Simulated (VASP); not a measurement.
# Mo (Im-3m) in VASP: single point with PBE

Aim: the single point of Mo with PBE.

Program: VASP 6.6.1. These are calculated values, not measurements. Logs are shortened: lines on timing, memory, paths and dates and some standing lists are left out, and cuts for length are marked.

## 1. The cell of the first run

Symmetry: Im-3m, No. 229, cubic system. Conventional cell: a = 3.160 Å, b = 3.160 Å, c = 3.160 Å, α = 90.00°, β = 90.00°, γ = 90.00°. Within 3.6 Å of Mo (site symmetry m-3m) lie 14 Mo at 2.74 to 3.16 Å.

## 2. Single point, PBE

INCAR reads:

```
PREC = Accurate ; ENCUT = 500
EDIFF = 1E-6 ; ISMEAR = 0
SIGMA = 0.1 ; LREAL = False
LASPH = True ; NELM = 120
ALGO = Normal ; ISIF = 2
LWAVE = False ; LCHARG = False
GGA = PE ; NBANDS = 13
GGA_COMPAT = False
```

KPOINTS reads:

```
regular mesh
0
Gamma
  18 18 18
```

POSCAR reads:

```
Mo
1.0
   -1.5801844744      1.5801844744      1.5801844744
    1.5801844744     -1.5801844744      1.5801844744
    1.5801844744      1.5801844744     -1.5801844744
Mo
1
Direct
    0.0000000000      0.0000000000      0.0000000000
```

Potentials or basis: VASP PAW PBE potentials, release 64 (Mo_sv).

On the command line:

```console
$ cat potpaw_PBE.64/Mo_sv/POTCAR > POTCAR
$ mpirun -np 1 vasp_std > vasp.out
```

OUTCAR:

```text
PREC = Accurate
   ENCUT = 500
   EDIFF = 1E-6
   ISMEAR = 0
   LREAL = False
   LASPH = True
   NELM = 120
   ISIF = 2
   GGA = PE

 ion  position               nearest neighbor table
   1  0.000  0.000  0.000-

  LATTYP: Found a body centered cubic cell.
 ALAT       =     3.1603689488

  Lattice vectors:

 A1 = (  -1.5801844744,   1.5801844744,   1.5801844744)
 A2 = (   1.5801844744,  -1.5801844744,   1.5801844744)
 A3 = (   1.5801844744,   1.5801844744,  -1.5801844744)

Analysis of symmetry for initial positions (statically):
=====================================================================
 Subroutine PRICEL returns:
 Original cell was already a primitive cell.

 Routine SETGRP: Setting up the symmetry group for a
 body centered cubic supercell.

 Subroutine GETGRP returns: Found 48 space group operations
 (whereof 48 operations were pure point group operations)
 out of a pool of 48 trial point group operations.

The static configuration has the point symmetry O_h .

Analysis of symmetry for dynamics (positions and initial velocities):
=====================================================================
 Subroutine PRICEL returns:
 Original cell was already a primitive cell.

 Routine SETGRP: Setting up the symmetry group for a
 body centered cubic supercell.

 Subroutine GETGRP returns: Found 48 space group operations
 (whereof 48 operations were pure point group operations)
 out of a pool of 48 trial point group operations.

The dynamic configuration has the point symmetry O_h .

 Subroutine INISYM returns: Found 48 space group operations
 (whereof 48 operations are pure point group operations),
 and found     1 'primitive' translations

----------------------------------------------------------------------------------------

                                     Primitive cell

  volume of cell :      15.7828

  direct lattice vectors                    reciprocal lattice vectors
    -1.580184474  1.580184474  1.580184474     0.000000000  0.316418752  0.316418752
     1.580184474 -1.580184474  1.580184474     0.316418752  0.000000000  0.316418752
     1.580184474  1.580184474 -1.580184474     0.316418752  0.316418752  0.000000000

  length of vectors
     2.736959795  2.736959795  2.736959795     0.447483691  0.447483691  0.447483691

  position of ions in fractional coordinates (direct lattice)
     0.000000000  0.000000000  0.000000000

  ion indices of the primitive-cell ions
   primitive index   ion index
                 1           1

----------------------------------------------------------------------------------------

 KPOINTS: regular mesh

Automatic generation of k-mesh.
 Grid dimensions read from file:
 generate k-points for:   18   18   18

 Generating k-lattice:

  Cartesian coordinates                     Fractional coordinates (reciprocal lattice)
     0.000000000  0.017578820  0.017578820     0.055555556  0.000000000  0.000000000
     0.017578820  0.000000000  0.017578820     0.000000000  0.055555556  0.000000000
     0.017578820  0.017578820  0.000000000     0.000000000  0.000000000  0.055555556

  Length of vectors
     0.024860205  0.024860205  0.024860205

  Shift w.r.t. Gamma in fractional coordinates (k-lattice)
     0.000000000  0.000000000  0.000000000

 Subroutine IBZKPT returns following result:
 ===========================================

 Found    195 irreducible k-points:

 Following reciprocal coordinates:
            Coordinates               Weight
  0.000000  0.000000  0.000000      1.000000
  0.055556  0.000000  0.000000     12.000000
  0.111111  0.000000  0.000000     12.000000
  0.166667  0.000000  0.000000     12.000000
  0.222222  0.000000  0.000000     12.000000
  0.277778  0.000000  0.000000     12.000000
[... 16 lines left out ...]
  0.333333  0.111111  0.000000     48.000000
  0.388889  0.111111 -0.000000     48.000000
 [... further k-points ...]
   k-points           NKPTS =    195   k-points in BZ     NKDIM =    195   number of bands    NBANDS=     13
   number of dos      NEDOS =    301   number of ions     NIONS =      1
   total plane-waves  NPLWV =   8000
   dimension x,y,z NGX =    20 NGY =   20 NGZ =   20
   dimension x,y,z NGXF=    40 NGYF=   40 NGZF=   40
   ions per type =               1
   NGX,Y,Z   is equivalent  to a cutoff of  12.15, 12.15, 12.15 a.u.
   NGXF,Y,Z  is equivalent  to a cutoff of  24.30, 24.30, 24.30 a.u.
 SYSTEM =  unknown system
   PREC   = accura    normal or accurate (medium, high low for compatibility)
   ISTART =      0    job   : 0-new  1-cont  2-samecut
   ICHARG =      2    charge: 1-file 2-atom 10-const
   ISPIN  =      1    spin polarized calculation?
   LNONCOLLINEAR =      F non collinear calculations
   LSORBIT =      F    spin-orbit coupling
   LASPH  =      T    aspherical Exc in radial PAW
   ENCUT  =  500.0 eV  36.75 Ry    6.06 a.u.   4.99  4.99  4.99*2*pi/ulx,y,z
   NELM   =    120;   NELMIN=  2; NELMDL= -5     # of ELM steps
   EDIFF  = 0.1E-05   stopping-criterion for ELM
   LREAL  =      F    real-space projection
   EDIFFG = 0.1E-04   stopping-criterion for IOM
   NSW    =      0    number of steps for IOM
   IBRION =     -1    ionic relax: 0-MD 1-quasi-New 2-CG
   NFREE  =      0    steps in history (QN), initial steepest desc. (CG)
   ISIF   =      2    stress and relaxation
   ISYM   =      2    0-nonsym 1-usesym 2-fastsym
   POTIM  = 0.5000    time-step for ionic-motion
   TEBEG  =    0.0;   TEEND  =   0.0 temperature during run
   PSTRESS=    0.0 pullay stress
   NELECT =      14.0000    total number of electrons
   NUPDOWN=      -1.0000    fix difference up-down
   EMIN   =  10.00;   EMAX   =-10.00  energy-range for DOS
   EFERMI =   0.00;   METHOD = LEGACY
   ISMEAR =     0;   SIGMA  =   0.10  broadening in eV -4-tet -1-fermi 0-gaus
   EFERMI_NEDOS =   21; number of points for ismear=-14 and -15
   IALGO  =     38    algorithm
   IMIX   =      4    mixing-type and parameters
     AMIX     =   0.40;   BMIX     =  1.00
     AMIX_MAG =   1.60;   BMIX_MAG =  1.00
  volume/ion in A,a.u.               =      15.78       106.51
  Fermi-wavevector in a.u.,A,eV,Ry     =   1.572979  2.972500 33.664411  2.474264
  Thomas-Fermi vector in A             =   2.674333
   LORBIT       =      0    0 simple, 1 ext, 2 COOP (PROOUT), +10 PAW based schemes
   GGA     = PE    functional components
   LHFCALC =     F    Hartree Fock is set to
   AEXX    =    0.0000 exact exchange contribution
   IVDW    =     0    specifies the selected vdW correction
   LEPSILON=     F    determine dielectric tensor
   LRPA    =     F    only Hartree local field effects (RPA)
 non-spin polarized calculation
 Gauss-broadening in eV      SIGMA  =   0.10
  energy-cutoff  :      500.00
  volume of cell :       15.78
 maximum number of plane-waves:       418
   NGX =  9   NGY =  9   NGZ =  9

 number of electron      14.0000004 magnetization

 Free energy of the ion-electron system (eV)
  ---------------------------------------------------
  ext. energy  EPLUGINS =         0.00000000
  ---------------------------------------------------
  free energy    TOTEN  =       -10.93494113 eV

  energy without entropy =      -10.93228986  energy(sigma->0) =      -10.93361549

 E-fermi :  12.4568     XC(G=0): -13.3363

 val. band max:       12.4372722465   @ k =   0.3889   0.1111  -0.0000
 cond. band min:      12.4604951332   @ k =  -0.3889   0.4444   0.2778
 fundamental gap:      0.0232228867
 Fermi energy:        12.4567660919

 k-point     1 :       0.0000    0.0000    0.0000
  band No.  band energies     occupation
      1     -48.8406      2.00000
      2     -22.1287      2.00000
      3     -22.1287      2.00000
      4     -22.1287      2.00000
      5       5.2353      2.00000
      6      11.0936      2.00000
      7      11.0936      2.00000
      8      11.0936      2.00000
      9      14.0838      0.00000
     10      14.0838      0.00000
     11      27.2566      0.00000
     12      27.2566      0.00000
     13      27.2566      0.00000

 k-point     2 :       0.0556    0.0000    0.0000
  band No.  band energies     occupation
      1     -48.8330      2.00000
      2     -22.1726      2.00000
      3     -22.1423      2.00000
      4     -22.1290      2.00000
      5       5.3711      2.00000
      6      11.0172      2.00000
      7      11.0815      2.00000
      8      11.2202      2.00000
      9      13.9700      0.00000
     10      14.0857      0.00000
     11      27.3585      0.00000
     12      27.4848      0.00000
     13      27.5228      0.00000

 k-point     3 :       0.1111    0.0000    0.0000
  band No.  band energies     occupation
      1     -48.8114      2.00000
      2     -22.2977      2.00000
      3     -22.1811      2.00000
      4     -22.1299      2.00000
      5       5.7589      2.00000
      6      10.8047      2.00000
      7      11.0279      2.00000
      8      11.5949      2.00000
      9      13.7187      0.00000
     10      14.0966      0.00000
     11      27.6010      0.00000
     12      28.1503      0.00000
     13      28.1825      0.00000

 k-point     4 :       0.1667    0.0000    0.0000
  band No.  band energies     occupation
      1     -48.7780      2.00000
      2     -22.4861      2.00000
      3     -22.2401      2.00000
      4     -22.1314      2.00000
      5       6.3321      2.00000
      6      10.4989      2.00000
      7      10.9147      2.00000
      8      12.2016      1.99969
      9      13.5211      0.00000
     10      14.1287      0.00000
     11      27.7667      0.00000
     12      28.8234      0.00000
     13      29.2025      0.00000

 k-point     5 :       0.2222    0.0000    0.0000
  band No.  band energies     occupation
      1     -48.7367      2.00000
      2     -22.7124      2.00000
      3     -22.3117      2.00000
      4     -22.1331      2.00000
      5       6.9477      2.00000
      6      10.1510      2.00000
      7      10.8362      2.00000
      8      13.0117      0.00000
      9      13.5031      0.00000
     10      14.1945      0.00000
     11      27.5246      0.00000
     12      28.8425      0.00000
     13      30.5739      0.00000

 k-point     6 :       0.2778    0.0000    0.0000
  band No.  band energies     occupation
      1     -48.6925      2.00000
      2     -22.9477      2.00000
      3     -22.3869      2.00000
      4     -22.1350      2.00000
      5       7.3696      2.00000
      6       9.8085      2.00000
      7      11.0537      2.00000
      8      13.6501      0.00000
      9      13.9789      0.00000
     10      14.2991      0.00000
     11      26.8073      0.00000
     12      28.0060      0.00000
     13      32.1884      0.00000

 k-point     7 :       0.3333    0.0000    0.0000
  band No.  band energies     occupation
      1     -48.6506      2.00000
      2     -23.1640      2.00000
      3     -22.4567      2.00000
      4     -22.1368      2.00000
      5       7.4571      2.00000
      6       9.5083      2.00000
      7      11.7276      2.00000
      8      13.8793      0.00000
      9      14.4343      0.00000
     10      15.0289      0.00000
     11      25.9103      0.00000
     12      26.7049      0.00000
     13      33.2438      0.00000
[... 193 lines left out ...]
 k-point    20 :       0.1667    0.1111    0.0000
  band No.  band energies     occupation
      1     -48.7206      2.00000
      2     -22.7778      2.00000
      3     -22.3143      2.00000
      4     -22.1828      2.00000
      5       7.2785      2.00000
      6      10.1818      2.00000
      7      10.4226      2.00000
      8      13.2374      0.00000
      9      13.5749      0.00000
     10      14.4413      0.00000
     11      28.0387      0.00000
     12      28.6118      0.00000
     13      30.1401      0.00000

 k-point    21 :       0.2222    0.1111   -0.0000
  band No.  band energies     occupation
      1     -48.6789      2.00000
      2     -22.9783      2.00000
      3     -22.4011      2.00000
      4     -22.1893      2.00000
      5       7.7290      2.00000
      6       9.8465      2.00000
      7      10.5404      2.00000
      8      13.3538      0.00000
      9      14.5014      0.00000
     10      14.7084      0.00000
     11      27.0928      0.00000
     12      28.0320      0.00000
     13      31.2742      0.00000

 k-point    22 :       0.2778    0.1111   -0.0000
  band No.  band energies     occupation
      1     -48.6395      2.00000
      2     -23.1616      2.00000
      3     -22.4854      2.00000
      4     -22.1936      2.00000
      5       7.8293      2.00000
      6       9.5682      2.00000
      7      11.0700      2.00000
      8      13.6001      0.00000
      9      14.6899      0.00000
     10      15.7919      0.00000
     11      26.0462      0.00000
     12      26.9389      0.00000
     13      31.4664      0.00000

 k-point    23 :       0.3333    0.1111    0.0000
  band No.  band energies     occupation
      1     -48.6072      2.00000
      2     -23.3081      2.00000
      3     -22.5547      2.00000
      4     -22.1966      2.00000
      5       7.7128      2.00000
      6       9.3635      2.00000
      7      11.8115      2.00000
      8      13.8646      0.00000
      9      14.8558      0.00000
     10      16.8933      0.00000
     11      25.0011      0.00000
     12      25.8374      0.00000
     13      30.2239      0.00000

 k-point    24 :       0.3889    0.1111   -0.0000
  band No.  band energies     occupation
      1     -48.5860      2.00000
      2     -23.4024      2.00000
      3     -22.5999      2.00000
      4     -22.1985      2.00000
      5       7.5808      2.00000
      6       9.2378      2.00000
      7      12.4373      1.21721
      8      13.9840      0.00000
      9      15.1027      0.00000
     10      17.7589      0.00000
     11      24.0239      0.00000
     12      25.1840      0.00000
     13      29.3177      0.00000

 [... further k-points ...]
[... 5 lines left out ...]
  --------------------------------------------------------------------------------------
  -------------------------------------------------------------------------------------
  Total        0.0543207      0.0543207      0.0543207      0.0000000      0.0000000      0.0000000
  in kB        5.5143238      5.5143238      5.5143238      0.0000000      0.0000000      0.0000000
  external PRESSURE =       5.5143238 kB  Pullay stress =       0.0000000 kB

 VOLUME and BASIS-vectors are now :
 -----------------------------------------------------------------------------
  energy-cutoff  :      500.00
  volume of cell :       15.78
      direct lattice vectors                 reciprocal lattice vectors
    -1.580184474  1.580184474  1.580184474     0.000000000  0.316418752  0.316418752
     1.580184474 -1.580184474  1.580184474     0.316418752  0.000000000  0.316418752
     1.580184474  1.580184474 -1.580184474     0.316418752  0.316418752  0.000000000

 POSITION                                       TOTAL-FORCE (eV/Angst)
 -----------------------------------------------------------------------------------
      0.00000      0.00000      0.00000         0.000000      0.000000      0.000000
 -----------------------------------------------------------------------------------
    total drift:                                0.000000     -0.000000      0.000000

  FREE ENERGIE OF THE ION-ELECTRON SYSTEM (eV)
  ---------------------------------------------------
  free  energy   TOTEN  =       -10.9349411257 eV

  energy  without entropy=      -10.9322898616  energy(sigma->0) =      -10.93361549
```

It took 16 s on 1 thread of Intel Xeon 8481C, shared host; peak memory 0.15 GiB.

What came out:

```yaml
Free_energy: -10.9349 eV
Pressure: 0.6 GPa
Band_gap_on_the_k_mesh: zero (bands 7 and 8 overlap by 5.27 eV)
```

The gap in the log of VASP goes by the Fermi energy; the results here count the filled bands.